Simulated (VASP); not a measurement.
# B4Ru (Im-3m) in VASP: further runs

The runs below take B4Ru through single point, relaxation of cell and atoms, with PBE.

All numbers are computed with VASP 6.6.1; they aren't measurements. Logs are shortened: lines on timing, memory, paths and dates and some standing lists are left out, and cuts for length are marked.

## Step 1: The cell of the first run

Symmetry: Im-3m, No. 229, cubic system. Conventional cell: a = 4.725 Å, b = 4.725 Å, c = 4.725 Å, α = 90.00°, β = 90.00°, γ = 90.00°. B (site symmetry -3m) has 2 Ru at 2.05 Å and 6 B at 2.36 Å within 2.7 Å. Within 2.7 Å of Ru (site symmetry m-3m) lie 8 B at 2.05 Å.

The cell was generated, and may not be a known phase.

## Step 2: Single point, PBE

INCAR reads:

```
SYSTEM = B4Ru
  ALGO = Normal
  EDIFF = 1E-6
  ENCUT = 500
  GGA = PE
  GGA_COMPAT = .FALSE.
  ISIF = 2
  ISMEAR = 0
  LASPH = .TRUE.
  LCHARG = .FALSE.
  LREAL = .FALSE.
  LWAVE = .FALSE.
  NBANDS = 21
  NELM = 120
  PREC = Accurate
  SIGMA = 0.1
```

KPOINTS reads:

```
k-points
0
G
  6 6 6
  0 0 0
```

POSCAR reads:

```
B4Ru
1.0
   -2.3623350470      2.3623350470      2.3623350470
    2.3623350470     -2.3623350470      2.3623350470
    2.3623350470      2.3623350470     -2.3623350470
B Ru
4 1
Direct
    0.5000000000      0.5000000000      0.5000000000
    0.5000000000      0.0000000000      0.0000000000
    0.0000000000      0.0000000000      0.5000000000
    0.0000000000      0.5000000000      0.0000000000
    0.0000000000      0.0000000000      0.0000000000
```

Potentials or basis: VASP PAW PBE potentials, release 64 (B, Ru_pv).

Run with:

```console
cat potpaw_PBE.64/B/POTCAR potpaw_PBE.64/Ru_pv/POTCAR > POTCAR
mpirun -np 1 vasp_std > vasp.out
```

OUTCAR:

```text
SYSTEM = B4Ru
   EDIFF = 1E-6
   ENCUT = 500
   GGA = PE
   ISIF = 2
   ISMEAR = 0
   LASPH = .TRUE.
   LREAL = .FALSE.
   NELM = 120
   PREC = Accurate

 ion  position               nearest neighbor table
   1  0.500  0.500  0.500-   5 2.05   5 2.05
   2  0.500  0.000  0.000-   5 2.05   5 2.05
   3  0.000  0.000  0.500-   5 2.05   5 2.05
   4  0.000  0.500  0.000-   5 2.05   5 2.05
   5  0.000  0.000  0.000-   1 2.05   2 2.05   3 2.05   4 2.05   3 2.05   4 2.05   2 2.05   1 2.05

  LATTYP: Found a body centered cubic cell.
 ALAT       =     4.7246700940

  Lattice vectors:

 A1 = (  -2.3623350470,   2.3623350470,   2.3623350470)
 A2 = (   2.3623350470,  -2.3623350470,   2.3623350470)
 A3 = (   2.3623350470,   2.3623350470,  -2.3623350470)

Analysis of symmetry for initial positions (statically):
=====================================================================
 Subroutine PRICEL returns:
 Original cell was already a primitive cell.

 Routine SETGRP: Setting up the symmetry group for a
 body centered cubic supercell.

 Subroutine GETGRP returns: Found 48 space group operations
 (whereof 48 operations were pure point group operations)
 out of a pool of 48 trial point group operations.

The static configuration has the point symmetry O_h .

Analysis of symmetry for dynamics (positions and initial velocities):
=====================================================================
 Subroutine PRICEL returns:
 Original cell was already a primitive cell.

 Routine SETGRP: Setting up the symmetry group for a
 body centered cubic supercell.

 Subroutine GETGRP returns: Found 48 space group operations
 (whereof 48 operations were pure point group operations)
 out of a pool of 48 trial point group operations.

The dynamic configuration has the point symmetry O_h .

 Subroutine INISYM returns: Found 48 space group operations
 (whereof 48 operations are pure point group operations),
 and found     1 'primitive' translations

----------------------------------------------------------------------------------------

                                     Primitive cell

  volume of cell :      52.7332

  direct lattice vectors                    reciprocal lattice vectors
    -2.362335047  2.362335047  2.362335047     0.000000000  0.211654990  0.211654990
     2.362335047 -2.362335047  2.362335047     0.211654990  0.000000000  0.211654990
     2.362335047  2.362335047 -2.362335047     0.211654990  0.211654990  0.000000000

  length of vectors
     4.091684326  4.091684326  4.091684326     0.299325357  0.299325357  0.299325357

  position of ions in fractional coordinates (direct lattice)
     0.500000000  0.500000000  0.500000000
     0.500000000  0.000000000  0.000000000
     0.000000000  0.000000000  0.500000000
     0.000000000  0.500000000  0.000000000
     0.000000000  0.000000000  0.000000000

  ion indices of the primitive-cell ions
   primitive index   ion index
                 1           1
                 2           2
                 3           3
                 4           4
                 5           5

----------------------------------------------------------------------------------------

 KPOINTS: k-points

Automatic generation of k-mesh.
 Grid dimensions read from file:
 generate k-points for:    6    6    6

 Generating k-lattice:

  Cartesian coordinates                     Fractional coordinates (reciprocal lattice)
     0.000000000  0.035275832  0.035275832     0.166666667  0.000000000  0.000000000
     0.035275832  0.000000000  0.035275832     0.000000000  0.166666667  0.000000000
     0.035275832  0.035275832  0.000000000     0.000000000  0.000000000  0.166666667

  Length of vectors
     0.049887559  0.049887559  0.049887559

  Shift w.r.t. Gamma in fractional coordinates (k-lattice)
     0.000000000  0.000000000  0.000000000

 Subroutine IBZKPT returns following result:
 ===========================================

 Found     16 irreducible k-points:

 Following reciprocal coordinates:
            Coordinates               Weight
  0.000000  0.000000  0.000000      1.000000
  0.166667  0.000000  0.000000     12.000000
  0.333333  0.000000  0.000000     12.000000
  0.500000  0.000000  0.000000      6.000000
  0.166667  0.166667  0.000000     24.000000
  0.333333  0.166667 -0.000000     48.000000
[... 8 lines left out ...]
  0.500000  0.500000  0.333333     12.000000
  0.500000  0.500000  0.500000      1.000000
   k-points           NKPTS =     16   k-points in BZ     NKDIM =     16   number of bands    NBANDS=     21
   number of dos      NEDOS =    301   number of ions     NIONS =      5
   total plane-waves  NPLWV =  27000
   dimension x,y,z NGX =    30 NGY =   30 NGZ =   30
   dimension x,y,z NGXF=    60 NGYF=   60 NGZF=   60
   ions per type =               4   1
   NGX,Y,Z   is equivalent  to a cutoff of  12.19, 12.19, 12.19 a.u.
   NGXF,Y,Z  is equivalent  to a cutoff of  24.38, 24.38, 24.38 a.u.
 SYSTEM =  B4Ru
   PREC   = accura    normal or accurate (medium, high low for compatibility)
   ISTART =      0    job   : 0-new  1-cont  2-samecut
   ICHARG =      2    charge: 1-file 2-atom 10-const
   ISPIN  =      1    spin polarized calculation?
   LNONCOLLINEAR =      F non collinear calculations
   LSORBIT =      F    spin-orbit coupling
   LASPH  =      T    aspherical Exc in radial PAW
   ENCUT  =  500.0 eV  36.75 Ry    6.06 a.u.   7.46  7.46  7.46*2*pi/ulx,y,z
   NELM   =    120;   NELMIN=  2; NELMDL= -5     # of ELM steps
   EDIFF  = 0.1E-05   stopping-criterion for ELM
   LREAL  =      F    real-space projection
   EDIFFG = 0.1E-04   stopping-criterion for IOM
   NSW    =      0    number of steps for IOM
   IBRION =     -1    ionic relax: 0-MD 1-quasi-New 2-CG
   NFREE  =      0    steps in history (QN), initial steepest desc. (CG)
   ISIF   =      2    stress and relaxation
   ISYM   =      2    0-nonsym 1-usesym 2-fastsym
   POTIM  = 0.5000    time-step for ionic-motion
   TEBEG  =    0.0;   TEEND  =   0.0 temperature during run
   PSTRESS=    0.0 pullay stress
   NELECT =      26.0000    total number of electrons
   NUPDOWN=      -1.0000    fix difference up-down
   EMIN   =  10.00;   EMAX   =-10.00  energy-range for DOS
   EFERMI =   0.00;   METHOD = LEGACY
   ISMEAR =     0;   SIGMA  =   0.10  broadening in eV -4-tet -1-fermi 0-gaus
   EFERMI_NEDOS =   21; number of points for ismear=-14 and -15
   IALGO  =     38    algorithm
   IMIX   =      4    mixing-type and parameters
     AMIX     =   0.40;   BMIX     =  1.00
     AMIX_MAG =   1.60;   BMIX_MAG =  1.00
  volume/ion in A,a.u.               =      10.55        71.17
  Fermi-wavevector in a.u.,A,eV,Ry     =   1.293315  2.444012 22.757986  1.672665
  Thomas-Fermi vector in A             =   2.424969
   LORBIT       =      0    0 simple, 1 ext, 2 COOP (PROOUT), +10 PAW based schemes
   GGA     = PE    functional components
   LHFCALC =     F    Hartree Fock is set to
   AEXX    =    0.0000 exact exchange contribution
   IVDW    =     0    specifies the selected vdW correction
   LEPSILON=     F    determine dielectric tensor
   LRPA    =     F    only Hartree local field effects (RPA)
 non-spin polarized calculation
 Gauss-broadening in eV      SIGMA  =   0.10
  energy-cutoff  :      500.00
  volume of cell :       52.73
 maximum number of plane-waves:      1409
 NGX is ok and might be reduce to    30

 number of electron      25.9999995 magnetization

 Free energy of the ion-electron system (eV)
  ---------------------------------------------------
  ext. energy  EPLUGINS =         0.00000000
  ---------------------------------------------------
  free energy    TOTEN  =       -31.36754967 eV

  energy without entropy =      -31.35747974  energy(sigma->0) =      -31.36251470

 E-fermi :   6.9281     XC(G=0): -11.4367

 val. band max:        6.8032689550   @ k =   0.1667   0.1667   0.0000
 cond. band min:       6.9692242210   @ k =   0.3333   0.0000   0.0000
 fundamental gap:      0.1659552661
 Fermi energy:         6.9281411811

 k-point     1 :       0.0000    0.0000    0.0000
  band No.  band energies     occupation
      1     -37.4011      2.00000
      2     -37.4011      2.00000
      3     -37.4011      2.00000
      4      -5.5921      2.00000
      5      -0.1130      2.00000
      6      -0.1130      2.00000
[... 13 lines left out ...]
     20      12.6695      0.00000
     21      12.6695      0.00000

 k-point     2 :       0.1667    0.0000    0.0000
  band No.  band energies     occupation
      1     -37.4009      2.00000
      2     -37.4006      2.00000
      3     -37.4006      2.00000
      4      -5.2509      2.00000
      5      -0.4226      2.00000
      6      -0.4161      2.00000
[... 13 lines left out ...]
     20      12.8301      0.00000
     21      13.0325      0.00000

 k-point     3 :       0.3333    0.0000    0.0000
  band No.  band energies     occupation
      1     -37.4006      2.00000
      2     -37.3995      2.00000
      3     -37.3995      2.00000
      4      -4.2841      2.00000
      5      -1.2709      2.00000
      6      -0.8981      2.00000
[... 13 lines left out ...]
     20      13.2199      0.00000
     21      13.3318      0.00000
[... 265 lines left out ...]
 k-point    15 :       0.5000    0.5000    0.3333
  band No.  band energies     occupation
      1     -37.3979      2.00000
      2     -37.3975      2.00000
      3     -37.3975      2.00000
      4      -1.7573      2.00000
      5      -1.4417      2.00000
      6      -0.5691      2.00000
[... 13 lines left out ...]
     20      14.5031      0.00000
     21      14.8156      0.00000

 k-point    16 :       0.5000    0.5000    0.5000
  band No.  band energies     occupation
      1     -37.3970      2.00000
      2     -37.3970      2.00000
      3     -37.3970      2.00000
      4      -0.6402      2.00000
      5      -0.6402      2.00000
      6      -0.1669      2.00000
[... 13 lines left out ...]
     20      15.0746      0.00000
     21      15.0746      0.00000

------------------------ aborting loop because EDIFF is reached ----------------------------------------

  FORCE on cell =-STRESS in cart. coord.  units (eV):
  Direction    XX          YY          ZZ          XY          YZ          ZX
  --------------------------------------------------------------------------------------
  -------------------------------------------------------------------------------------
  Total        0.0023345      0.0023345      0.0023345      0.0000000      0.0000000     -0.0000000
  in kB        0.0709294      0.0709294      0.0709294      0.0000000      0.0000000     -0.0000000
  external PRESSURE =       0.0709294 kB  Pullay stress =       0.0000000 kB

 VOLUME and BASIS-vectors are now :
 -----------------------------------------------------------------------------
  energy-cutoff  :      500.00
  volume of cell :       52.73
      direct lattice vectors                 reciprocal lattice vectors
    -2.362335047  2.362335047  2.362335047     0.000000000  0.211654990  0.211654990
     2.362335047 -2.362335047  2.362335047     0.211654990  0.000000000  0.211654990
     2.362335047  2.362335047 -2.362335047     0.211654990  0.211654990  0.000000000

 POSITION                                       TOTAL-FORCE (eV/Angst)
 -----------------------------------------------------------------------------------
      1.18117      1.18117      1.18117         0.000000     -0.000000      0.000000
     -1.18117      1.18117      1.18117         0.000000     -0.000000      0.000000
      1.18117      1.18117     -1.18117         0.000000      0.000000     -0.000000
      1.18117     -1.18117      1.18117        -0.000000      0.000000      0.000000
      0.00000      0.00000      0.00000        -0.000000      0.000000      0.000000
 -----------------------------------------------------------------------------------
    total drift:                               -0.000000      0.000000     -0.000000

  FREE ENERGIE OF THE ION-ELECTRON SYSTEM (eV)
  ---------------------------------------------------
  free  energy   TOTEN  =       -31.3675496662 eV

  energy  without entropy=      -31.3574797431  energy(sigma->0) =      -31.36251470
```

It used 27 s of CPU time on 1 thread of Intel Xeon 8481C, on a shared host.

What came out:

| Item | Value |
| --- | --- |
| Free energy | -31.3675 eV |
| Pressure | 0.0 GPa |
| Band gap on the k mesh | zero (bands 13 and 14 overlap by 2.96 eV) |

## Step 3: Single point, PBE

This run uses another cell than the first one, of 8.43 Å³/atom.

INCAR reads:

```
SYSTEM = B4Ru
PREC     = Accurate       ! precision mode
ENCUT    = 500            ! plane-wave cutoff, eV
EDIFF    = 1E-6           ! SCF threshold, eV
ISMEAR   = 0              ! smearing method
SIGMA    = 0.1            ! smearing width, eV
LREAL    = .FALSE.        ! projectors in reciprocal space
LASPH    = .TRUE.         ! aspherical terms in the spheres
NELM     = 120            ! most SCF steps
ALGO     = Normal         ! electronic algorithm
ISIF     = 2              ! what is computed and relaxed
LWAVE    = .FALSE.        ! write WAVECAR
LCHARG   = .FALSE.        ! write CHGCAR
GGA      = PE             ! functional
NBANDS   = 21             ! bands
GGA_COMPAT= .FALSE.
```

KPOINTS reads:

```
Automatic mesh
0
G
  6 6 6
  0 0 0
```

Changes to POSCAR since step 2:

```diff
@@ -2,5 +2,5 @@
 1.0
-   -2.3623350470      2.3623350470      2.3623350470
-    2.3623350470     -2.3623350470      2.3623350470
-    2.3623350470      2.3623350470     -2.3623350470
+   -2.1923529500      2.1923529500      2.1923529500
+    2.1923529500     -2.1923529500      2.1923529500
+    2.1923529500      2.1923529500     -2.1923529500
 B Ru
```

Potentials or basis: VASP PAW PBE potentials, release 64 (B, Ru_pv).

Run with:

```console
cat potpaw_PBE.64/B/POTCAR potpaw_PBE.64/Ru_pv/POTCAR > POTCAR
mpirun -np 1 vasp_std > vasp.out
```

Wall time 11 s (1 thread of Intel Xeon 8481C, shared host); peak memory 0.16 GiB.

The run converged. Its results:

| Quantity | Value |
| --- | --- |
| Free energy | -29.3324 eV |
| Pressure | 73.7 GPa |
| Band gap on the k mesh | zero (bands 13 and 14 overlap by 3.36 eV) |

Levels at points of the mesh, in eV from the Fermi level:
```csv
k point,band 9,band 10,band 11,band 12,band 13,band 14,band 15,band 16,band 17,band 18
"(0.00, 0.00, 0.00)",-4.45,-3.27,-3.27,-3.27,-2.35,-2.35,-2.35,6.33,6.33,6.33
"(0.50, 0.00, 0.00)",-5.77,-5.47,-4.43,-3.90,0.67,1.87,1.98,2.81,3.29,3.93
"(0.50, 0.50, 0.50)",-7.24,-7.24,-7.24,-7.15,1.00,1.00,4.71,4.71,4.71,4.88
```

Caveat: the cell stands under pressure.

## Step 4: Single point, PBE, collinear spin, ferromagnetic start

INCAR reads:

```
PREC     = Accurate       # precision mode
ENCUT    = 500            # plane-wave cutoff, eV
EDIFF    = 1E-6           # SCF threshold, eV
ISMEAR   = 0              # smearing method
SIGMA    = 0.1            # smearing width, eV
LREAL    = False          # projectors in reciprocal space
LASPH    = True           # aspherical terms in the spheres
NELM     = 200            # most SCF steps
ALGO     = Normal         # electronic algorithm
ISIF     = 2              # what is computed and relaxed
LWAVE    = False          # write WAVECAR
LCHARG   = False          # write CHGCAR
ISPIN    = 2              # spin polarisation
MAGMOM   = 0 0 0 0 1      # initial moments
LORBIT   = 11             # projections on sites
LMAXMIX  = 4              # l up to which the mixer works
GGA      = PE             # functional
NBANDS   = 25             # bands
GGA_COMPAT= False
```

KPOINTS reads:

```
Automatic mesh
0
Gamma
  6 6 6
```

Changes to POSCAR since step 3:

```diff
@@ -2,5 +2,5 @@
 1.0
-   -2.1923529500      2.1923529500      2.1923529500
-    2.1923529500     -2.1923529500      2.1923529500
-    2.1923529500      2.1923529500     -2.1923529500
+   -2.3623350470      2.3623350470      2.3623350470
+    2.3623350470     -2.3623350470      2.3623350470
+    2.3623350470      2.3623350470     -2.3623350470
 B Ru
```

Run with:

```console
cat potpaw_PBE.64/B/POTCAR potpaw_PBE.64/Ru_pv/POTCAR > POTCAR
mpirun -np 1 vasp_std > vasp.out
```

Run time: 72 s. Hardware: 1 thread of Intel Xeon 8481C, shared host; peak memory 0.2 GiB.

Results (log left out):

```yaml
Free_energy: -31.3675 eV
Pressure: 0.0 GPa
Band_gap_on_the_k_mesh: zero (filled and empty bands overlap)
Net_moment: 0.00 μB per cell
Valence_electrons_inside_the_program's_atomic_spheres: B 1.64; Ru 13.38
```

Levels at points of the mesh, in eV from the Fermi level:
Spin up:
```
           k point  band 10  band 11  band 12  band 13  band 14  band 15  band 16  band 17
(0.00, 0.00, 0.00)    -2.45    -2.45    -2.45    -2.44    -2.44    -2.44     4.08     4.08
(0.50, 0.00, 0.00)    -4.70    -4.41    -3.23     0.30     1.27     1.42     2.20     2.95
(0.50, 0.50, 0.50)    -6.32    -6.32    -6.32     0.52     0.52     2.60     3.77     3.77
```
Spin down:
| k point | band 11 | band 12 | band 13 | band 14 | band 15 | band 16 |
| --- | --- | --- | --- | --- | --- | --- |
| (0.00, 0.00, 0.00) | -2.45 | -2.45 | -2.44 | -2.44 | -2.44 | 4.08 |
| (0.50, 0.00, 0.00) | -4.41 | -3.23 | 0.30 | 1.27 | 1.42 | 2.20 |
| (0.50, 0.50, 0.50) | -6.32 | -6.32 | 0.52 | 0.52 | 2.60 | 3.77 |

(Continued in part 2 of 2.)

The gap in the log of VASP goes by the Fermi energy; the results here count the filled bands.